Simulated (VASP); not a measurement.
# PtS2: single point with PBE

System: PtS2, a sheet with vacuum.

```xyz
3
Lattice="3.5753 0.0000 0.0000 -1.7877 3.0963 0.0000 0.0000 0.0000 28.7200" Properties=species:S:1:pos:R:3 pbc="T T T"
S     0.0000    2.0642    7.0017
S     1.7877    1.0321    9.4583
Pt    0.0000    0.0000    8.2300
```

* Program: VASP 6.6.1
* Task: single point
* Functional: PBE
* Potentials or basis: VASP PAW PBE potentials, release 64 (S, Pt)
* Cutoff: 400 eV
* k mesh: 12 × 12 × 1
* Occupations: gaussian, width 0.03 eV
* Spin: no spin polarisation

```
Largest force          : 0.037 eV/Å
Band gap on the k mesh : 1.77 eV (least direct gap 1.92 eV)
```

Forces on the atoms (eV/Å):
```
S    0.000  0.000  0.037
S    0.000  0.000 -0.037
Pt   0.000  0.000  0.000
```

Levels at points of the mesh, in eV from the valence-band top:
| k point | band 8 | band 9 | band 10 | band 11 | band 12 | band 13 | band 14 | band 15 |
| --- | --- | --- | --- | --- | --- | --- | --- | --- |
| (0.00, 0.00, 0.00) | -0.78 | -0.65 | -0.28 | -0.28 | 3.19 | 3.19 | 5.40 | 5.80 |
| (0.50, 0.00, 0.00) | -2.10 | -2.00 | -1.68 | -1.37 | 2.79 | 2.98 | 5.53 | 6.80 |

Wall time 100 s on 1 thread of Intel Xeon 8481C, on a shared host, peak memory 0.33 GiB.

Caveat: spin-orbit coupling is left out, which moves the levels of the heavy elements.
